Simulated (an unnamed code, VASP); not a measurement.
Two plane-wave programs on La

```
La
1.0
     3.79935    0.00000    0.00000
    -1.89967    3.29033    0.00000
     0.00000    0.00000    6.14988
La
2
Direct
  0.33333 0.66667 0.25000
  0.66667 0.33333 0.75000
```

Change from the starting cell: volume scaled by 1.04, PAW files.

Alike in both runs: task electric field gradients; functional LDA; k mesh 11 × 11 × 6; occupations fermi-dirac, width 0.05 eV; no spin polarisation.

|  | VASP | unnamed code |
| --- | --- | --- |
| version | VASP 6.6.1 | unnamed code |
| potentials or method | VASP PAW LDA potentials, release 64 (La) | PAW with the unnamed code's default frozen-core files, scalar-relativistic |
| plane-wave cutoff (eV) | 520 | 420 |
| valence electrons in the cell | 22 | 22 |

```tsv
	VASP	unnamed code	unnamed code less VASP
pressure (GPa)	-3.8	-3.8	+0.05
traceless stress, the component that is largest in VASP (GPa)	-0.15	-0.15	+0.002
size of Vzz on the site where it differs most (V/Å²)	9.3	8.1	-1.24
```

LDA's correlation is that of Perdew and Zunger in VASP and of Perdew and Wang (1992) in the unnamed code.

Neither program's run includes spin-orbit coupling.

Run times:

|  | VASP | unnamed code |
| --- | --- | --- |
| wall time | not given | 5.2 s |
| run on | 1 core | 1 thread |
| processor | Intel Xeon Platinum 8488C (Sapphire Rapids) | Intel Xeon 6975P-C (Granite Rapids) |
| launch command | `mpirun -np 1 vasp_std > vasp.out` | `dft run input.yaml --threads 1 --pin off --max-ram 3072MiB --backend cpu --events-out ev --progress --plain --runs-dir out` |

Each run was timed once on a shared host, so it is rough. A time includes anything else that the run computed. The unnamed code was a development build.
